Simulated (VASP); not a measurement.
# AlBSb3P2 (P4/mmm) in VASP: notebook

The runs below take AlBSb3P2 through single point, relaxation of cell and atoms, with PBE.

All numbers are computed with VASP 6.6.1; they aren't measurements. Logs are shortened: lines on timing, memory, paths and dates and some standing lists are left out, and cuts for length are marked.

### 1 The cell of the first run

Symmetry: P4/mmm, No. 123, tetragonal system. The conventional cell has a = 5.774 Å, b = 5.774 Å, c = 6.619 Å, α = 90.00°, β = 90.00°, γ = 90.00°. Within 3.1 Å of Al (site symmetry 4/mmm) lie 2 P at 2.34 Å and 4 Sb at 2.89 Å. B (site symmetry 4/mmm) has 10 Sb at 3.31 to 4.39 Å and 8 P at 4.20 Å within 4.4 Å. Within 3.8 Å of Sb (site symmetry mmm) lie 2 Al at 2.89 Å and 2 Sb at 2.89 Å and 4 P at 3.72 Å. Sb (site symmetry 4/mmm) has 4 Sb at 2.89 Å and 2 B at 3.31 Å within 3.8 Å. Within 2.6 Å of P (site symmetry 4mm) lie 1 P at 1.94 Å and 1 Al at 2.34 Å.

The cell was generated, and may not be a known phase.

### 2 Single point, PBE

The input, INCAR:

```
ALGO     = Normal         # electronic algorithm
EDIFF    = 1E-6           # SCF threshold, eV
ENCUT    = 500            # plane-wave cutoff, eV
GGA      = PE             # functional
GGA_COMPAT= False        
ISIF     = 2              # what is computed and relaxed
ISMEAR   = 0              # smearing method
LASPH    = True           # aspherical terms in the spheres
LCHARG   = False          # write CHGCAR
LREAL    = False          # projectors in reciprocal space
LWAVE    = False          # write WAVECAR
NBANDS   = 24             # bands
NELM     = 120            # most SCF steps
PREC     = Accurate       # precision mode
SIGMA    = 0.2            # smearing width, eV
```

The input, KPOINTS:

```
k-points
0
Gamma
  3 3 3
```

The input, POSCAR:

```
AlBSb3P2
1.0
    5.7735944357      0.0000000000      0.0000000000
    0.0000000000      5.7735944357      0.0000000000
    0.0000000000      0.0000000000      6.6191633763
Al B Sb P
1 1 3 2
Direct
    0.0000000000      0.0000000000      0.0000000000
    0.5000000000      0.5000000000      0.5000000000
    0.0000000000      0.5000000000      0.0000000000
    0.5000000000      0.0000000000      0.0000000000
    0.5000000000      0.5000000000      0.0000000000
    0.0000000000      0.0000000000      0.3538185649
    0.0000000000      0.0000000000      0.6461814351
```

Potentials or basis: VASP PAW PBE potentials, release 64 (Al, B, Sb, P).

The run is started by

```sh
> cat potpaw_PBE.64/Al/POTCAR potpaw_PBE.64/B/POTCAR potpaw_PBE.64/Sb/POTCAR potpaw_PBE.64/P/POTCAR > POTCAR
> mpirun -np 1 vasp_std > vasp.out
```

OUTCAR:

```text
EDIFF = 1E-6
   ENCUT = 500
   GGA = PE
   ISIF = 2
   ISMEAR = 0
   LASPH = True
   LREAL = False
   NELM = 120
   PREC = Accurate

 ion  position               nearest neighbor table
   1  0.000  0.000  0.000-   6 2.34   7 2.34   3 2.89   4 2.89   3 2.89   4 2.89
   2  0.500  0.500  0.500-
   3  0.000  0.500  0.000-   1 2.89   5 2.89   1 2.89   5 2.89
   4  0.500  0.000  0.000-   1 2.89   5 2.89   5 2.89   1 2.89
   5  0.500  0.500  0.000-   3 2.89   4 2.89   4 2.89   3 2.89
   6  0.000  0.000  0.354-   7 1.94   1 2.34
   7  0.000  0.000  0.646-   6 1.94   1 2.34

  LATTYP: Found a simple tetragonal cell.
 ALAT       =     5.7735944357
 C/A-ratio  =     1.1464545094

  Lattice vectors:

 A1 = (   5.7735944357,   0.0000000000,   0.0000000000)
 A2 = (   0.0000000000,   5.7735944357,   0.0000000000)
 A3 = (   0.0000000000,   0.0000000000,   6.6191633763)

Analysis of symmetry for initial positions (statically):
=====================================================================
 Subroutine PRICEL returns:
 Original cell was already a primitive cell.

 Routine SETGRP: Setting up the symmetry group for a
 simple tetragonal supercell.

 Subroutine GETGRP returns: Found 16 space group operations
 (whereof 16 operations were pure point group operations)
 out of a pool of 16 trial point group operations.

The static configuration has the point symmetry D_4h.

Analysis of symmetry for dynamics (positions and initial velocities):
=====================================================================
 Subroutine PRICEL returns:
 Original cell was already a primitive cell.

 Routine SETGRP: Setting up the symmetry group for a
 simple tetragonal supercell.

 Subroutine GETGRP returns: Found 16 space group operations
 (whereof 16 operations were pure point group operations)
 out of a pool of 16 trial point group operations.

The dynamic configuration has the point symmetry D_4h.

 Subroutine INISYM returns: Found 16 space group operations
 (whereof 16 operations are pure point group operations),
 and found     1 'primitive' translations

----------------------------------------------------------------------------------------

                                     Primitive cell

  volume of cell :     220.6458

  direct lattice vectors                    reciprocal lattice vectors
     5.773594436  0.000000000  0.000000000     0.173202328  0.000000000  0.000000000
     0.000000000  5.773594436  0.000000000     0.000000000  0.173202328  0.000000000
     0.000000000  0.000000000  6.619163376     0.000000000  0.000000000  0.151076495

  length of vectors
     5.773594436  5.773594436  6.619163376     0.173202328  0.173202328  0.151076495

  position of ions in fractional coordinates (direct lattice)
     0.000000000  0.000000000  0.000000000
     0.500000000  0.500000000  0.500000000
     0.000000000  0.500000000  0.000000000
     0.500000000  0.000000000  0.000000000
     0.500000000  0.500000000  0.000000000
     0.000000000  0.000000000  0.353818565
     0.000000000  0.000000000  0.646181435

  ion indices of the primitive-cell ions
   primitive index   ion index
                 1           1
                 2           2
                 3           3
                 4           4
                 5           5
                 6           6
                 7           7

----------------------------------------------------------------------------------------

 KPOINTS: k-points

Automatic generation of k-mesh.
 Grid dimensions read from file:
 generate k-points for:    3    3    3

 Generating k-lattice:

  Cartesian coordinates                     Fractional coordinates (reciprocal lattice)
     0.057734109  0.000000000  0.000000000     0.333333333  0.000000000  0.000000000
     0.000000000  0.057734109  0.000000000     0.000000000  0.333333333  0.000000000
     0.000000000  0.000000000  0.050358832     0.000000000  0.000000000  0.333333333

  Length of vectors
     0.057734109  0.057734109  0.050358832

  Shift w.r.t. Gamma in fractional coordinates (k-lattice)
     0.000000000  0.000000000  0.000000000

 Subroutine IBZKPT returns following result:
 ===========================================

 Found      6 irreducible k-points:

 Following reciprocal coordinates:
            Coordinates               Weight
  0.000000  0.000000  0.000000      1.000000
  0.333333  0.000000  0.000000      4.000000
  0.333333  0.333333  0.000000      4.000000
  0.000000  0.000000  0.333333      2.000000
  0.333333  0.000000  0.333333      8.000000
  0.333333  0.333333  0.333333      8.000000
   k-points           NKPTS =      6   k-points in BZ     NKDIM =      6   number of bands    NBANDS=     24
   number of dos      NEDOS =    301   number of ions     NIONS =      7
   total plane-waves  NPLWV =  84672
   dimension x,y,z NGX =    42 NGY =   42 NGZ =   48
   dimension x,y,z NGXF=    84 NGYF=   84 NGZF=   96
   ions per type =               1   1   3   2
   NGX,Y,Z   is equivalent  to a cutoff of  12.09, 12.09, 12.06 a.u.
   NGXF,Y,Z  is equivalent  to a cutoff of  24.19, 24.19, 24.11 a.u.
 SYSTEM =  unknown system
   PREC   = accura    normal or accurate (medium, high low for compatibility)
   ISTART =      0    job   : 0-new  1-cont  2-samecut
   ICHARG =      2    charge: 1-file 2-atom 10-const
   ISPIN  =      1    spin polarized calculation?
   LNONCOLLINEAR =      F non collinear calculations
   LSORBIT =      F    spin-orbit coupling
   LASPH  =      T    aspherical Exc in radial PAW
   ENCUT  =  500.0 eV  36.75 Ry    6.06 a.u.  10.53 10.53 12.07*2*pi/ulx,y,z
   NELM   =    120;   NELMIN=  2; NELMDL= -5     # of ELM steps
   EDIFF  = 0.1E-05   stopping-criterion for ELM
   LREAL  =      F    real-space projection
   EDIFFG = 0.1E-04   stopping-criterion for IOM
   NSW    =      0    number of steps for IOM
   IBRION =     -1    ionic relax: 0-MD 1-quasi-New 2-CG
   NFREE  =      0    steps in history (QN), initial steepest desc. (CG)
   ISIF   =      2    stress and relaxation
   ISYM   =      2    0-nonsym 1-usesym 2-fastsym
   POTIM  = 0.5000    time-step for ionic-motion
   TEBEG  =    0.0;   TEEND  =   0.0 temperature during run
   PSTRESS=    0.0 pullay stress
   NELECT =      31.0000    total number of electrons
   NUPDOWN=      -1.0000    fix difference up-down
   EMIN   =  10.00;   EMAX   =-10.00  energy-range for DOS
   EFERMI =   0.00;   METHOD = LEGACY
   ISMEAR =     0;   SIGMA  =   0.20  broadening in eV -4-tet -1-fermi 0-gaus
   EFERMI_NEDOS =   21; number of points for ismear=-14 and -15
   IALGO  =     38    algorithm
   IMIX   =      4    mixing-type and parameters
     AMIX     =   0.40;   BMIX     =  1.00
     AMIX_MAG =   1.60;   BMIX_MAG =  1.00
  volume/ion in A,a.u.               =      31.52       212.71
  Fermi-wavevector in a.u.,A,eV,Ry     =   0.851067  1.608283  9.854894  0.724314
  Thomas-Fermi vector in A             =   1.967142
   LORBIT       =      0    0 simple, 1 ext, 2 COOP (PROOUT), +10 PAW based schemes
   GGA     = PE    functional components
   LHFCALC =     F    Hartree Fock is set to
   AEXX    =    0.0000 exact exchange contribution
   IVDW    =     0    specifies the selected vdW correction
   LEPSILON=     F    determine dielectric tensor
   LRPA    =     F    only Hartree local field effects (RPA)
 non-spin polarized calculation
 Gauss-broadening in eV      SIGMA  =   0.20
  energy-cutoff  :      500.00
  volume of cell :      220.65
 maximum number of plane-waves:      5620
 NGX is ok and might be reduce to    42

 number of electron      31.0000000 magnetization

 Free energy of the ion-electron system (eV)
  ---------------------------------------------------
  ext. energy  EPLUGINS =         0.00000000
  ---------------------------------------------------
  free energy    TOTEN  =       -25.67639397 eV

  energy without entropy =      -25.57653101  energy(sigma->0) =      -25.62646249

 E-fermi :   3.2745     XC(G=0):  -8.1033

 val. band max:        3.2552924556   @ k =   0.3333   0.0000   0.0000
 cond. band min:       3.2985672893   @ k =   0.0000   0.0000   0.0000
 fundamental gap:      0.0432748336
 Fermi energy:         3.2744893528

 k-point     1 :       0.0000    0.0000    0.0000
  band No.  band energies     occupation
      1      -9.5083      2.00000
      2      -7.8615      2.00000
      3      -5.2410      2.00000
      4      -4.9454      2.00000
      5      -3.8976      2.00000
      6      -2.0841      2.00000
[... 16 lines left out ...]
     23       6.6014      0.00000
     24       6.6793      0.00000

 k-point     2 :       0.3333    0.0000    0.0000
  band No.  band energies     occupation
      1      -9.4613      2.00000
      2      -7.5468      2.00000
      3      -5.8645      2.00000
      4      -5.2098      2.00000
      5      -3.9854      2.00000
      6      -2.4321      2.00000
[... 16 lines left out ...]
     23       6.0566      0.00000
     24       6.4521      0.00000

 k-point     3 :       0.3333    0.3333    0.0000
  band No.  band energies     occupation
      1      -9.4325      2.00000
      2      -7.1458      2.00000
      3      -5.8322      2.00000
      4      -5.2222      2.00000
      5      -5.1819      2.00000
      6      -3.3870      2.00000
[... 16 lines left out ...]
     23       5.9652      0.00000
     24       6.1642      0.00000

 k-point     4 :       0.0000    0.0000    0.3333
  band No.  band energies     occupation
      1      -9.3972      2.00000
      2      -8.0690      2.00000
      3      -5.4839      2.00000
      4      -4.9419      2.00000
      5      -2.9832      2.00000
      6      -2.4426      2.00000
[... 16 lines left out ...]
     23       6.6889      0.00000
     24       7.8929      0.00000

 k-point     5 :       0.3333    0.0000    0.3333
  band No.  band energies     occupation
      1      -9.3768      2.00000
      2      -7.6565      2.00000
      3      -6.2616      2.00000
      4      -4.9899      2.00000
      5      -3.6205      2.00000
      6      -2.4498      2.00000
[... 16 lines left out ...]
     23       6.3533      0.00000
     24       8.2175      0.00000

 k-point     6 :       0.3333    0.3333    0.3333
  band No.  band energies     occupation
      1      -9.3634      2.00000
      2      -7.2165      2.00000
      3      -5.9159      2.00000
      4      -5.8227      2.00000
      5      -4.7998      2.00000
      6      -2.3984      2.00000
[... 16 lines left out ...]
     23       6.2097      0.00000
     24       6.7910      0.00000

------------------------ aborting loop because EDIFF is reached ----------------------------------------

  FORCE on cell =-STRESS in cart. coord.  units (eV):
  Direction    XX          YY          ZZ          XY          YZ          ZX
  --------------------------------------------------------------------------------------
  -------------------------------------------------------------------------------------
  Total        0.5242278      0.5242278      0.6544310      0.0000000     -0.0000000      0.0000000
  in kB        3.8065802      3.8065802      4.7520259      0.0000000     -0.0000000      0.0000000
  external PRESSURE =       4.1217287 kB  Pullay stress =       0.0000000 kB

 VOLUME and BASIS-vectors are now :
 -----------------------------------------------------------------------------
  energy-cutoff  :      500.00
  volume of cell :      220.65
      direct lattice vectors                 reciprocal lattice vectors
     5.773594436  0.000000000  0.000000000     0.173202328  0.000000000  0.000000000
     0.000000000  5.773594436  0.000000000     0.000000000  0.173202328  0.000000000
     0.000000000  0.000000000  6.619163376     0.000000000  0.000000000  0.151076495

 POSITION                                       TOTAL-FORCE (eV/Angst)
 -----------------------------------------------------------------------------------
      0.00000      0.00000      0.00000         0.000000      0.000000      0.000000
      2.88680      2.88680      3.30958         0.000000      0.000000      0.000000
      0.00000      2.88680      0.00000         0.000000      0.000000      0.000000
      2.88680      0.00000      0.00000         0.000000      0.000000      0.000000
      2.88680      2.88680      0.00000         0.000000      0.000000      0.000000
      0.00000      0.00000      2.34198         0.000000     -0.000000      0.062022
      0.00000      0.00000      4.27718         0.000000      0.000000     -0.062022
 -----------------------------------------------------------------------------------
    total drift:                               -0.000000     -0.000000     -0.000000

  FREE ENERGIE OF THE ION-ELECTRON SYSTEM (eV)
  ---------------------------------------------------
  free  energy   TOTEN  =       -25.6763939673 eV

  energy  without entropy=      -25.5765310082  energy(sigma->0) =      -25.62646249
```

Wall time 54 s (1 thread of Intel Xeon 8481C, shared host); peak memory 0.29 GiB.

Results:

```
Free energy            : -25.6764 eV
Pressure               : 0.4 GPa
Largest force          : 0.062 eV/Å
Band gap on the k mesh : zero (an odd number of electrons rules out a gap without spin polarisation)
```

Forces in eV/Å, atoms in the order of the input:
```
Al   0.000  0.000  0.000
B    0.000  0.000  0.000
Sb   0.000  0.000  0.000
Sb   0.000  0.000  0.000
Sb   0.000  0.000  0.000
P    0.000  0.000  0.062
P    0.000  0.000 -0.062
```

Levels at points of the mesh, in eV from the Fermi level:
| k point | band 13 | band 14 | band 15 | band 16 | band 17 | band 18 | band 19 | band 20 |
| --- | --- | --- | --- | --- | --- | --- | --- | --- |
| (0.00, 0.00, 0.00) | -1.17 | -1.17 | 0.02 | 0.04 | 0.04 | 0.65 | 0.77 | 0.77 |

Caveat: the k points lie up to 0.36 Å⁻¹ apart, too coarse for converged energies and pressures of a metal; spin-orbit coupling is left out, which moves the levels of the heavy elements; an odd number of electrons without spin polarisation forces a metal; a magnetic or distorted state may lie lower.

(Part 1 of 2 ends here.)

The gap in the log of VASP goes by the Fermi energy; the results here count the filled bands.